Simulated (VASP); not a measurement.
# Cu3Ni (Pmmm) in VASP: single point with PBE

Aim: the single point of Cu3Ni with PBE.

Program: VASP 6.6.1. These are calculated values, not measurements. Logs are shortened: lines on timing, memory, paths and dates and some standing lists are left out, and cuts for length are marked.

## Step 1: The cell of the first run

It takes space group Pmmm (No. 47, orthorhombic). The conventional cell has a = 2.576 Å, b = 3.644 Å, c = 5.153 Å, α = 90.00°, β = 90.00°, γ = 90.00°. Cu (site symmetry mm2) has 8 Cu at 2.58 Å and 4 Ni at 2.58 Å within 3.4 Å. Within 3.4 Å of Cu (site symmetry mmm) lie 2 Ni at 2.58 Å and 10 Cu at 2.58 Å. Ni (site symmetry mmm) has 10 Cu at 2.58 Å and 2 Ni at 2.58 Å within 3.4 Å.

## Step 2: Single point, PBE, collinear spin, ferromagnetic start

File INCAR:

```
PREC = Accurate
ENCUT = 520
EDIFF = 1E-6
ISMEAR = 0
SIGMA = 0.1
LREAL = F
LASPH = T
NELM = 150
ALGO = Fast
ISIF = 2
LWAVE = F
LCHARG = F
ISPIN = 2
MAGMOM = 0 0 0 2
LORBIT = 11
LMAXMIX = 4
GGA = PE
NBANDS = 34
```

File KPOINTS:

```
regular mesh
0
Gamma
  6 6 4
```

File POSCAR:

```
Cu3Ni
1.0
    2.5764790200      0.0000000000      0.0000000000
    0.0000000000      3.6436915700      0.0000000000
    0.0000000000      0.0000000000      5.1529580300
Cu Ni
3 1
Direct
    0.0000000000      0.0000000000      0.2500000000
    0.5000000000      0.5000000000      0.5000000000
    0.0000000000      0.0000000000      0.7500000000
    0.5000000000      0.5000000000      0.0000000000
```

Potentials or basis: VASP PAW PBE potentials, release 64 (Cu, Ni).

Command:

```sh
$ cat potpaw_PBE.64/Cu/POTCAR potpaw_PBE.64/Ni/POTCAR > POTCAR
$ mpirun -np 1 vasp_std > vasp.out
```

OUTCAR:

```text
PREC = Accurate
   ENCUT = 520
   EDIFF = 1E-6
   ISMEAR = 0
   LREAL = F
   LASPH = T
   NELM = 150
   ISIF = 2
   ISPIN = 2
   LORBIT = 11
   GGA = PE

 ion  position               nearest neighbor table
   1  0.000  0.000  0.250-   3 2.58   3 2.58   4 2.58   2 2.58   2 2.58   4 2.58   2 2.58   4 2.58
                             2 2.58   4 2.58
   2  0.500  0.500  0.500-   4 2.58   4 2.58   1 2.58   3 2.58   1 2.58   3 2.58   1 2.58   3 2.58
                             1 2.58   3 2.58
   3  0.000  0.000  0.750-   1 2.58   1 2.58   4 2.58   2 2.58   2 2.58   4 2.58   2 2.58   4 2.58
                             2 2.58   4 2.58
   4  0.500  0.500  0.000-   2 2.58   2 2.58   3 2.58   1 2.58   1 2.58   3 2.58   1 2.58   3 2.58
                             1 2.58   3 2.58

  LATTYP: Found a simple orthorhombic cell.
 ALAT       =     2.5764790200
 B/A-ratio  =     1.4142135611
 C/A-ratio  =     1.9999999961

  Lattice vectors:

 A1 = (   2.5764790200,   0.0000000000,   0.0000000000)
 A2 = (   0.0000000000,   3.6436915700,   0.0000000000)
 A3 = (   0.0000000000,   0.0000000000,   5.1529580300)

Analysis of symmetry for initial positions (statically):
=====================================================================
 Subroutine PRICEL returns:
 Original cell was already a primitive cell.

 Routine SETGRP: Setting up the symmetry group for a
 simple orthorhombic supercell.

 Subroutine GETGRP returns: Found  8 space group operations
 (whereof  8 operations were pure point group operations)
 out of a pool of  8 trial point group operations.

The static configuration has the point symmetry D_2h.

Analysis of symmetry for dynamics (positions and initial velocities):
=====================================================================
 Subroutine PRICEL returns:
 Original cell was already a primitive cell.

 Routine SETGRP: Setting up the symmetry group for a
 simple orthorhombic supercell.

 Subroutine GETGRP returns: Found  8 space group operations
 (whereof  8 operations were pure point group operations)
 out of a pool of  8 trial point group operations.

The dynamic configuration has the point symmetry D_2h.

Analysis of structural, dynamic, and magnetic symmetry:
=====================================================================
 Subroutine PRICEL returns:
 Original cell was already a primitive cell.

 Routine SETGRP: Setting up the symmetry group for a
 simple orthorhombic supercell.

 Subroutine GETGRP returns: Found  8 space group operations
 (whereof  8 operations were pure point group operations)
 out of a pool of  8 trial point group operations.

The overall configuration has the point symmetry D_2h.

 Subroutine INISYM returns: Found  8 space group operations
 (whereof  8 operations are pure point group operations),
 and found     1 'primitive' translations

----------------------------------------------------------------------------------------

                                     Primitive cell

  volume of cell :      48.3754

  direct lattice vectors                    reciprocal lattice vectors
     2.576479020  0.000000000  0.000000000     0.388126584  0.000000000  0.000000000
     0.000000000  3.643691570  0.000000000     0.000000000  0.274446940  0.000000000
     0.000000000  0.000000000  5.152958030     0.000000000  0.000000000  0.194063292

  length of vectors
     2.576479020  3.643691570  5.152958030     0.388126584  0.274446940  0.194063292

  position of ions in fractional coordinates (direct lattice)
     0.000000000  0.000000000  0.250000000
     0.500000000  0.500000000  0.500000000
     0.000000000  0.000000000  0.750000000
     0.500000000  0.500000000  0.000000000

  ion indices of the primitive-cell ions
   primitive index   ion index
                 1           1
                 2           2
                 3           3
                 4           4

[... 21 lines left out ...]
 Subroutine IBZKPT returns following result:
 ===========================================

 Found     48 irreducible k-points:

 Following reciprocal coordinates:
            Coordinates               Weight
  0.000000  0.000000  0.000000      1.000000
  0.166667  0.000000  0.000000      2.000000
  0.333333  0.000000  0.000000      2.000000
  0.500000  0.000000  0.000000      1.000000
  0.000000  0.166667  0.000000      2.000000
  0.166667  0.166667  0.000000      4.000000
[... 16 lines left out ...]
  0.333333  0.166667  0.250000      8.000000
  0.500000  0.166667  0.250000      4.000000
 [... further k-points ...]
   k-points           NKPTS =     48   k-points in BZ     NKDIM =     48   number of bands    NBANDS=     34
   number of dos      NEDOS =    301   number of ions     NIONS =      4
   total plane-waves  NPLWV =  22400
   dimension x,y,z NGX =    20 NGY =   28 NGZ =   40
   dimension x,y,z NGXF=    40 NGYF=   56 NGZF=   80
   ions per type =               3   1
   NGX,Y,Z   is equivalent  to a cutoff of  12.90, 12.78, 12.90 a.u.
   NGXF,Y,Z  is equivalent  to a cutoff of  25.81, 25.55, 25.81 a.u.
 SYSTEM =  unknown system
   PREC   = accura    normal or accurate (medium, high low for compatibility)
   ISTART =      0    job   : 0-new  1-cont  2-samecut
   ICHARG =      2    charge: 1-file 2-atom 10-const
   ISPIN  =      2    spin polarized calculation?
   LNONCOLLINEAR =      F non collinear calculations
   LSORBIT =      F    spin-orbit coupling
   LASPH  =      T    aspherical Exc in radial PAW
   ENCUT  =  520.0 eV  38.22 Ry    6.18 a.u.   4.79  6.77  9.58*2*pi/ulx,y,z
   NELM   =    150;   NELMIN=  2; NELMDL= -5     # of ELM steps
   EDIFF  = 0.1E-05   stopping-criterion for ELM
   LREAL  =      F    real-space projection
   EDIFFG = 0.1E-04   stopping-criterion for IOM
   NSW    =      0    number of steps for IOM
   IBRION =     -1    ionic relax: 0-MD 1-quasi-New 2-CG
   NFREE  =      0    steps in history (QN), initial steepest desc. (CG)
   ISIF   =      2    stress and relaxation
   ISYM   =      2    0-nonsym 1-usesym 2-fastsym
   POTIM  = 0.5000    time-step for ionic-motion
   TEBEG  =    0.0;   TEEND  =   0.0 temperature during run
   PSTRESS=    0.0 pullay stress
   NELECT =      43.0000    total number of electrons
   NUPDOWN=      -1.0000    fix difference up-down
   EMIN   =  10.00;   EMAX   =-10.00  energy-range for DOS
   EFERMI =   0.00;   METHOD = LEGACY
   ISMEAR =     0;   SIGMA  =   0.10  broadening in eV -4-tet -1-fermi 0-gaus
   EFERMI_NEDOS =   21; number of points for ismear=-14 and -15
   IALGO  =     68    algorithm
   IMIX   =      4    mixing-type and parameters
     AMIX     =   0.40;   BMIX     =  1.00
     AMIX_MAG =   1.60;   BMIX_MAG =  1.00
  volume/ion in A,a.u.               =      12.09        81.61
  Fermi-wavevector in a.u.,A,eV,Ry     =   1.574065  2.974552 33.710899  2.477681
  Thomas-Fermi vector in A             =   2.675255
   LORBIT       =     11    0 simple, 1 ext, 2 COOP (PROOUT), +10 PAW based schemes
   GGA     = PE    functional components
   LHFCALC =     F    Hartree Fock is set to
   AEXX    =    0.0000 exact exchange contribution
   IVDW    =     0    specifies the selected vdW correction
   LEPSILON=     F    determine dielectric tensor
   LRPA    =     F    only Hartree local field effects (RPA)
 spin polarized calculation
 RMM-DIIS sequential band-by-band and
 Gauss-broadening in eV      SIGMA  =   0.10
  energy-cutoff  :      520.00
  volume of cell :       48.38
 maximum number of plane-waves:      1336
 NGX is ok and might be reduce to    20
   NGX =  9   NGY = 13   NGZ = 19

 number of electron      42.9999964 magnetization      -0.0011020

 number of electron      42.9999964 magnetization       0.0004450

 Free energy of the ion-electron system (eV)
  ---------------------------------------------------
  ext. energy  EPLUGINS =         0.00000000
  ---------------------------------------------------
  free energy    TOTEN  =       -16.58940931 eV

  energy without entropy =      -16.57806868  energy(sigma->0) =      -16.58373900

 E-fermi :   7.2564     XC(G=0): -12.5969

 val. band max:        7.2260678693   @ k =   0.5000   0.5000   0.2500
 cond. band min:       7.2598820585   @ k =   0.3333   0.1667   0.2500
 fundamental gap:      0.0338141892
 Fermi energy:         7.2564338652

 spin component 1

 k-point     1 :       0.0000    0.0000    0.0000
  band No.  band energies     occupation
      1      -1.5140      1.00000
      2       2.8730      1.00000
      3       2.9810      1.00000
      4       3.0575      1.00000
      5       3.4531      1.00000
      6       4.0367      1.00000
[... 853 lines left out ...]
     32      21.5029      0.00000
     33      21.9008      0.00000

 [... further k-points ...]

 spin component 2

 k-point     1 :       0.0000    0.0000    0.0000
  band No.  band energies     occupation
      1      -1.5140      1.00000
      2       2.8731      1.00000
      3       2.9809      1.00000
      4       3.0575      1.00000
      5       3.4532      1.00000
      6       4.0368      1.00000
[... 853 lines left out ...]
     32      21.5029      0.00000
     33      21.9007      0.00000

 [... further k-points ...]

 [bands above 33 left out]

------------------------ aborting loop because EDIFF is reached ----------------------------------------

  FORCE on cell =-STRESS in cart. coord.  units (eV):
  Direction    XX          YY          ZZ          XY          YZ          ZX
  --------------------------------------------------------------------------------------
  -------------------------------------------------------------------------------------
  Total       -1.7319033     -1.6052348     -1.5405137     -0.0000000      0.0000000      0.0000000
  in kB      -57.3600340    -53.1648182    -51.0212762     -0.0000000      0.0000000      0.0000000
  external PRESSURE =     -53.8487095 kB  Pullay stress =       0.0000000 kB

 VOLUME and BASIS-vectors are now :
 -----------------------------------------------------------------------------
  energy-cutoff  :      520.00
  volume of cell :       48.38
      direct lattice vectors                 reciprocal lattice vectors
     2.576479020  0.000000000  0.000000000     0.388126584  0.000000000  0.000000000
     0.000000000  3.643691570  0.000000000     0.000000000  0.274446940  0.000000000
     0.000000000  0.000000000  5.152958030     0.000000000  0.000000000  0.194063292

 POSITION                                       TOTAL-FORCE (eV/Angst)
 -----------------------------------------------------------------------------------
      0.00000      0.00000      1.28824         0.000000      0.000000     -0.249705
      1.28824      1.82185      2.57648         0.000000      0.000000     -0.000000
      0.00000      0.00000      3.86472         0.000000      0.000000      0.249705
      1.28824      1.82185      0.00000         0.000000      0.000000     -0.000000
 -----------------------------------------------------------------------------------
    total drift:                               -0.000000      0.000000     -0.000000

  FREE ENERGIE OF THE ION-ELECTRON SYSTEM (eV)
  ---------------------------------------------------
  free  energy   TOTEN  =       -16.5894093109 eV

  energy  without entropy=      -16.5780686842  energy(sigma->0) =      -16.58373900

 total charge

# of ion       s       p       d       tot
------------------------------------------
    1        0.440   0.368   9.159   9.968
    2        0.434   0.367   9.167   9.968
    3        0.440   0.368   9.159   9.968
    4        0.438   0.381   8.367   9.186
--------------------------------------------------
tot          1.753   1.483  35.853  39.089

 magnetization (x)

# of ion       s       p       d       tot
------------------------------------------
    1       -0.000  -0.000   0.000   0.000
    2        0.000  -0.000  -0.000  -0.000
    3       -0.000  -0.000   0.000   0.000
    4       -0.000  -0.000   0.000   0.000
--------------------------------------------------
tot         -0.000  -0.000   0.000   0.000
```

Run time: 86 s. Hardware: 1 thread of Intel Xeon Platinum 8559C (Emerald Rapids), shared host; peak memory 0.25 GiB.

Results:

```yaml
Free_energy: -16.5894 eV
Pressure: -5.4 GPa
Largest_force: 0.250 eV/Å
Net_moment: 0.00 μB per cell
Valence_electrons_inside_the_program's_atomic_spheres: Cu 9.97; Ni 9.19
```

Forces in eV/Å, atoms in the order of the input:
```
Cu   0.000  0.000 -0.250
Cu   0.000  0.000  0.000
Cu   0.000  0.000  0.250
Ni   0.000  0.000  0.000
```

Stress tensor (GPa, compression positive):
```
-5.74  0.00  0.00
 0.00 -5.32  0.00
 0.00  0.00 -5.10
```

Levels at points of the mesh, in eV from the Fermi level:
Spin up:
```tsv
k point	band 18	band 19	band 20	band 21	band 22	band 23	band 24	band 25	band 26	band 27
(0.00, 0.00, 0.00)	-1.37	-0.61	-0.35	-0.24	-0.07	0.73	1.93	7.51	10.06	10.11
(0.50, 0.00, 0.00)	-0.69	-0.42	-0.34	-0.09	0.94	1.93	1.95	7.49	7.61	10.01
(0.00, 0.50, 0.00)	-1.51	-0.90	-0.60	-0.46	-0.44	-0.34	-0.25	4.20	4.37	17.18
(0.50, 0.50, 0.00)	-0.68	-0.61	-0.57	-0.47	0.02	4.13	4.34	6.59	6.64	6.65
(0.00, 0.00, 0.50)	-1.51	-1.45	-0.87	-0.45	-0.25	4.73	4.84	6.09	6.23	7.87
(0.50, 0.00, 0.50)	-0.81	-0.73	-0.36	0.45	0.62	0.64	1.55	10.98	10.98	11.45
(0.00, 0.50, 0.50)	-1.55	-1.35	-1.32	-0.40	-0.38	-0.33	-0.27	9.08	9.35	9.38
(0.50, 0.50, 0.50)	-1.13	-0.90	-0.07	2.45	2.64	2.66	2.71	4.30	4.43	4.99
```
Spin down:
```
           k point  band 20  band 21  band 22  band 23  band 24  band 25
(0.00, 0.00, 0.00)    -0.35    -0.24    -0.07     0.74     1.93     7.51
(0.50, 0.00, 0.00)    -0.34    -0.09     0.94     1.93     1.95     7.49
(0.00, 0.50, 0.00)    -0.60    -0.46    -0.44    -0.34    -0.25     4.20
(0.50, 0.50, 0.00)    -0.57    -0.47     0.02     4.13     4.34     6.59
(0.00, 0.00, 0.50)    -0.87    -0.45    -0.25     4.73     4.84     6.09
(0.50, 0.00, 0.50)    -0.36     0.45     0.62     0.64     1.55    10.98
(0.00, 0.50, 0.50)    -1.32    -0.40    -0.38    -0.33    -0.27     9.08
(0.50, 0.50, 0.50)    -0.07     2.45     2.64     2.66     2.71     4.30
```

Caveat: the k points lie up to 0.41 Å⁻¹ apart; the moments typed at the start vanished in this run.
